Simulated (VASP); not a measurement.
# KF (R-3m) in VASP: further runs

Runs on KF. Level: PBE. Tasks: single point.

Program: VASP 6.6.1. These are calculated values, not measurements. Logs are shortened: lines on timing, memory, paths and dates and some standing lists are left out, and cuts for length are marked.

## 1. The cell of the first run

Symmetry: R-3m, No. 166, trigonal system. The conventional cell has a = 3.833 Å, b = 3.833 Å, c = 9.092 Å, α = 90.00°, β = 90.00°, γ = 120.00°. Within 3.5 Å of K (site symmetry -3m) lie 6 F at 2.68 Å. F (site symmetry -3m) has 6 K at 2.68 Å within 3.5 Å.

## 2. Single point, PBE (19.28 Å³/atom)

INCAR

```
PREC = Accurate ; ENCUT = 520
EDIFF = 1E-6 ; ISMEAR = 0
SIGMA = 0.05 ; LREAL = F
LASPH = T ; NELM = 60
ALGO = Normal ; ISIF = 2
LWAVE = F ; LCHARG = F
GGA = PE ; NBANDS = 15
```

KPOINTS

```
Automatic mesh
0
Gamma
  8 8 8
```

POSCAR

```
KF
1.0
   -0.0570940318      2.6530657045      2.6530657045
    2.6530657045     -0.0570940318      2.6530657045
    2.6530657045      2.6530657045     -0.0570940318
K F
1 1
Direct
    0.0000000000      0.0000000000      0.0000000000
    0.5000000000      0.5000000000      0.5000000000
```

Potentials or basis: VASP PAW PBE potentials, release 64 (K_sv, F).

On the command line:

```bash
cat potpaw_PBE.64/K_sv/POTCAR potpaw_PBE.64/F/POTCAR > POTCAR
mpirun -np 1 vasp_std > vasp.out
```

OUTCAR:

```text
PREC = Accurate
   ENCUT = 520
   EDIFF = 1E-6
   ISMEAR = 0
   LREAL = F
   LASPH = T
   NELM = 60
   ISIF = 2
   GGA = PE

 ion  position               nearest neighbor table
   1  0.000  0.000  0.000-   2 2.68   2 2.68   2 2.68   2 2.68   2 2.68   2 2.68
   2  0.500  0.500  0.500-   1 2.68   1 2.68   1 2.68   1 2.68   1 2.68   1 2.68

  LATTYP: Found a trigonal (rhomboedric) cell.
 ALAT       =     3.7524358746
 COS(alpha) =     0.4783692091

  Lattice vectors:

 A1 = (  -0.0570940318,   2.6530657045,   2.6530657045)
 A2 = (   2.6530657045,  -0.0570940318,   2.6530657045)
 A3 = (   2.6530657045,   2.6530657045,  -0.0570940318)

Analysis of symmetry for initial positions (statically):
=====================================================================
 Subroutine PRICEL returns:
 Original cell was already a primitive cell.

 Routine SETGRP: Setting up the symmetry group for a
 trigonal (rhombohedral) supercell.

 Subroutine GETGRP returns: Found 12 space group operations
 (whereof 12 operations were pure point group operations)
 out of a pool of 12 trial point group operations.

The static configuration has the point symmetry D_3d.

Analysis of symmetry for dynamics (positions and initial velocities):
=====================================================================
 Subroutine PRICEL returns:
 Original cell was already a primitive cell.

 Routine SETGRP: Setting up the symmetry group for a
 trigonal (rhombohedral) supercell.

 Subroutine GETGRP returns: Found 12 space group operations
 (whereof 12 operations were pure point group operations)
 out of a pool of 12 trial point group operations.

The dynamic configuration has the point symmetry D_3d.

 Subroutine INISYM returns: Found 12 space group operations
 (whereof 12 operations are pure point group operations),
 and found     1 'primitive' translations

----------------------------------------------------------------------------------------

                                     Primitive cell

  volume of cell :      38.5540

  direct lattice vectors                    reciprocal lattice vectors
    -0.057094032  2.653065704  2.653065704    -0.182484253  0.186497688  0.186497688
     2.653065704 -0.057094032  2.653065704     0.186497688 -0.182484253  0.186497688
     2.653065704  2.653065704 -0.057094032     0.186497688  0.186497688 -0.182484253

  length of vectors
[... 91 lines left out ...]
   TEBEG  =    0.0;   TEEND  =   0.0 temperature during run
   PSTRESS=    0.0 pullay stress
   NELECT =      16.0000    total number of electrons
   NUPDOWN=      -1.0000    fix difference up-down
   EMIN   =  10.00;   EMAX   =-10.00  energy-range for DOS
   EFERMI =   0.00;   METHOD = LEGACY
   ISMEAR =     0;   SIGMA  =   0.05  broadening in eV -4-tet -1-fermi 0-gaus
   EFERMI_NEDOS =   21; number of points for ismear=-14 and -15
   IALGO  =     38    algorithm
   IMIX   =      4    mixing-type and parameters
     AMIX     =   0.40;   BMIX     =  1.00
     AMIX_MAG =   1.60;   BMIX_MAG =  1.00
  volume/ion in A,a.u.               =      19.28       130.09
  Fermi-wavevector in a.u.,A,eV,Ry     =   1.221120  2.307582 20.288110  1.491134
  Thomas-Fermi vector in A             =   2.356313
   LORBIT       =      0    0 simple, 1 ext, 2 COOP (PROOUT), +10 PAW based schemes
   GGA     = PE    functional components
   LHFCALC =     F    Hartree Fock is set to
   AEXX    =    0.0000 exact exchange contribution
   IVDW    =     0    specifies the selected vdW correction
   LEPSILON=     F    determine dielectric tensor
   LRPA    =     F    only Hartree local field effects (RPA)
 non-spin polarized calculation
 Gauss-broadening in eV      SIGMA  =   0.05
  energy-cutoff  :      520.00
  volume of cell :       38.55
 maximum number of plane-waves:      1047
   NGX = 13   NGY = 13   NGZ = 13

 number of electron      15.9999994 magnetization

 Free energy of the ion-electron system (eV)
  ---------------------------------------------------
  ext. energy  EPLUGINS =         0.00000000
  ---------------------------------------------------
  free energy    TOTEN  =        -8.29163114 eV

  energy without entropy =       -8.29163114  energy(sigma->0) =       -8.29163114

 E-fermi :  -2.5776     XC(G=0):  -8.3567

 val. band max:       -2.8092769107   @ k =   0.0000   0.0000   0.0000
 cond. band min:       3.2762864070   @ k =   0.0000   0.0000   0.0000
 fundamental gap:      6.0855633178
 Fermi energy:        -2.5775858320

 k-point     1 :       0.0000    0.0000    0.0000
  band No.  band energies     occupation
      1     -29.0037      2.00000
      2     -21.4811      2.00000
      3     -12.2649      2.00000
      4     -12.2649      2.00000
      5     -12.2535      2.00000
      6      -2.8394      2.00000
      7      -2.8394      2.00000
      8      -2.8093      2.00000
      9       3.2763      0.00000
     10       7.7052      0.00000
     11       7.7052      0.00000
     12       8.0350      0.00000
     13       9.4815      0.00000
     14       9.4815      0.00000
[... 401 lines left out ...]
      2     -21.5320      2.00000
      3     -12.4406      2.00000
      4     -12.3602      2.00000
      5     -12.2696      2.00000
      6      -3.3897      2.00000
      7      -3.1173      2.00000
      8      -2.9374      2.00000
      9       5.4134      0.00000
     10       6.9990      0.00000
     11       8.6787      0.00000
     12       9.0022      0.00000
     13      10.1927      0.00000
     14      10.5874      0.00000
     15      15.1520      0.00000

 [... further k-points ...]

------------------------ aborting loop because EDIFF is reached ----------------------------------------

  FORCE on cell =-STRESS in cart. coord.  units (eV):
  Direction    XX          YY          ZZ          XY          YZ          ZX
  --------------------------------------------------------------------------------------
  -------------------------------------------------------------------------------------
  Total        0.2474575      0.2474575      0.2474575      0.0632996      0.0632996      0.0632996
  in kB       10.2835199     10.2835199     10.2835199      2.6305238      2.6305238      2.6305238
  external PRESSURE =      10.2835199 kB  Pullay stress =       0.0000000 kB

 VOLUME and BASIS-vectors are now :
 -----------------------------------------------------------------------------
  energy-cutoff  :      520.00
  volume of cell :       38.55
      direct lattice vectors                 reciprocal lattice vectors
    -0.057094032  2.653065704  2.653065704    -0.182484253  0.186497688  0.186497688
     2.653065704 -0.057094032  2.653065704     0.186497688 -0.182484253  0.186497688
     2.653065704  2.653065704 -0.057094032     0.186497688  0.186497688 -0.182484253

 POSITION                                       TOTAL-FORCE (eV/Angst)
 -----------------------------------------------------------------------------------
      0.00000      0.00000      0.00000         0.000000     -0.000000     -0.000000
      2.62452      2.62452      2.62452        -0.000000      0.000000      0.000000
 -----------------------------------------------------------------------------------
    total drift:                                0.000000      0.000000      0.000000

  FREE ENERGIE OF THE ION-ELECTRON SYSTEM (eV)
  ---------------------------------------------------
  free  energy   TOTEN  =        -8.2916311424 eV

  energy  without entropy=       -8.2916311424  energy(sigma->0) =       -8.29163114
```

OSZICAR:

```text
N       E                     dE             d eps       ncg     rms          rms(c)
DAV:   1     0.109226182942E+03    0.10923E+03   -0.81744E+03  1950   0.103E+03
DAV:   2    -0.503423538610E+01   -0.11426E+03   -0.10438E+03  2534   0.281E+02
DAV:   3    -0.943828967782E+01   -0.44041E+01   -0.43807E+01  2604   0.498E+01
DAV:   4    -0.955668314877E+01   -0.11839E+00   -0.11838E+00  2636   0.776E+00
DAV:   5    -0.955852783806E+01   -0.18447E-02   -0.18447E-02  2629   0.797E-01    0.631E+00
DAV:   6    -0.832384134835E+01    0.12347E+01   -0.35232E+00  2027   0.147E+01    0.396E+00
DAV:   7    -0.829365754392E+01    0.30184E-01   -0.65847E-02  2503   0.222E+00    0.222E+00
DAV:   8    -0.828934049019E+01    0.43171E-02   -0.51837E-02  2174   0.224E+00    0.195E-01
DAV:   9    -0.829092930023E+01   -0.15888E-02   -0.37760E-03  2468   0.511E-01    0.123E-01
DAV:  10    -0.829150236719E+01   -0.57307E-03   -0.46931E-04  2111   0.187E-01    0.625E-02
DAV:  11    -0.829163172706E+01   -0.12936E-03   -0.12784E-04  2090   0.945E-02    0.194E-02
DAV:  12    -0.829163098213E+01    0.74493E-06   -0.12043E-05  2391   0.345E-02    0.427E-03
DAV:  13    -0.829163114241E+01   -0.16028E-06   -0.20753E-06  2181   0.129E-02
   1 F= -.82916311E+01 E0= -.82916311E+01  d E =-.268989E-13
```

It took 24 s on 1 thread of Intel Xeon Platinum 8259CL at 2.50GHz (Skylake/Cascade Lake), shared host; peak memory 0.17 GiB.

What came out:

```yaml
Free_energy: -8.2916 eV
Pressure: 1.0 GPa
Band_gap_on_the_k_mesh: 6.09 eV
```

Stress tensor (GPa, compression positive):
```
1.03 0.26 0.26
0.26 1.03 0.26
0.26 0.26 1.03
```

A k mesh can miss the band edges.

## 3. Single point, PBE (19.60 Å³/atom)

This run uses another cell than the first one, of 19.60 Å³/atom.

INCAR

```
SYSTEM = KF
PREC     = Accurate       ! precision mode
ENCUT    = 520            ! plane-wave cutoff, eV
EDIFF    = 1E-7           ! SCF threshold, eV
ISMEAR   = 0              ! smearing method
SIGMA    = 0.05           ! smearing width, eV
LREAL    = .False.        ! projectors in reciprocal space
LASPH    = .True.         ! aspherical terms in the spheres
NELM     = 60             ! most SCF steps
ALGO     = Normal         ! electronic algorithm
ISIF     = 2              ! what is computed and relaxed
LWAVE    = .False.        ! write WAVECAR
LCHARG   = .True.         ! write CHGCAR
GGA      = PE             ! functional
LELF     = .True.         ! ELF
LVHAR    = .True.       
NBANDS   = 15             ! bands
```

KPOINTS

```
regular mesh
0
Gamma
  8 8 8
  0 0 0
```

POSCAR

```
KF
1.0
   -0.0858416603      2.6537857962      2.6537857962
    2.6537857962     -0.0858416603      2.6537857962
    2.6537857962      2.6537857962     -0.0858416603
K F
1 1
Direct
    0.0000000000      0.0000000000      0.0000000000
    0.5000000000      0.5000000000      0.5000000000
```

Potentials or basis: VASP PAW PBE potentials, release 64 (K_sv, F).

On the command line:

```bash
cat potpaw_PBE.64/K_sv/POTCAR potpaw_PBE.64/F/POTCAR > POTCAR
mpirun -np 1 vasp_std > vasp.out
```

Run time: 25 s. Hardware: 1 thread of Intel Xeon Platinum 8259CL at 2.50GHz (Skylake/Cascade Lake), shared host; peak memory 0.18 GiB.

The run converged. Its results:

```
Free energy            : -8.2928 eV
Pressure               : 0.5 GPa
Band gap on the k mesh : 5.99 eV
```

Stress tensor (GPa, compression positive):
```
0.47 0.39 0.39
0.39 0.47 0.39
0.39 0.39 0.47
```

Levels at points of the mesh, in eV from the valence-band top:
```
           k point  band 4  band 5  band 6  band 7  band 8  band 9  band 10  band 11  band 12  band 13
(0.00, 0.00, 0.00)   -9.53   -9.52   -0.04   -0.04    0.00    5.99    10.40    10.40    10.89    12.22
(0.50, 0.00, 0.00)   -9.56   -9.55   -0.80   -0.37   -0.30    8.87    10.32    11.66    12.11    13.99
(0.50, 0.50, 0.00)   -9.74   -9.70   -0.26   -0.11   -0.07    8.14    10.10    11.57    13.40    13.96
(0.50, 0.50, 0.50)   -9.58   -9.58   -0.79   -0.41   -0.41    9.02    10.51    11.95    11.95    14.12
```

A k mesh can miss the band edges.
